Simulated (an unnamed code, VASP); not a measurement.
# One calculation of Ta2PtS4, two programs

```
CELL_PARAMETERS angstrom
3.65802 -5.18129 0.00000
3.65802 5.18129 0.00000
0.00000 0.00000 3.63795
ATOMIC_POSITIONS crystal
Ta 0.50000 0.00000 0.50000
Ta 0.00000 0.50000 0.50000
Pt 0.00000 0.00000 0.00000
S 0.75905 0.75905 0.50000
S 0.24095 0.24095 0.50000
S 0.75642 0.24358 0.00000
S 0.24358 0.75642 0.00000
```

Change from the starting cell: species swapped into the Li2MnBr4 type (Cmmm, No. 65).

Alike in both runs: task relaxation of cell and atoms; functional PBE; k mesh 4 × 4 × 6; occupations gaussian, width 0.1 eV; no spin polarisation.

|  | VASP | unnamed code |
| --- | --- | --- |
| version | VASP 6.6.1 | unnamed code |
| potentials or method | VASP PAW PBE potentials, release 64 (Ta_pv, Pt, S) | scalar-relativistic, plane waves, PAW |
| plane-wave cutoff (eV) | 520 | 420 |
| valence electrons in the cell | 56 | 68 |

|  | VASP | unnamed code | unnamed code less VASP |
| --- | --- | --- | --- |
| gap on the k mesh at the Fermi level, each at its own relaxed structure (eV) | none | none | - |
| relaxed volume (Å³/atom) | 17.17 | 17.23 | +0.066 |
| relaxed length of the cell vector where the two differ most in proportion (Å) | 6.073 | 6.080 | +0.0072 |

A gap of «none» marks a metal or a gap that the smearing closes. VASP's potentials hold 56 valence electrons a cell and the unnamed code's 68, so a difference there can come from the potentials and not from the codes.

Neither program's run includes spin-orbit coupling.

How long it took:

|  | VASP | unnamed code |
| --- | --- | --- |
| wall time | not given | 100 s |
| run on | 8 cores (one MPI rank each) | 1 thread |
| processor | Intel Xeon Platinum 8259CL (Skylake/Cascade Lake) | Intel Xeon Platinum 8375C (Ice Lake) |
| launch command | `mpirun -np 8 vasp_std > vasp.out` | `dft run input.yaml --threads 1 --pin off --max-ram 2560MiB --backend cpu --events-out ev --progress --plain --runs-dir out` |

Each time is that of a single run on a host shared with other jobs, which can slow it. The unnamed code's time covers its whole relaxation, of 11 steps. The unnamed code was a development build. These times show the scale of the cost.
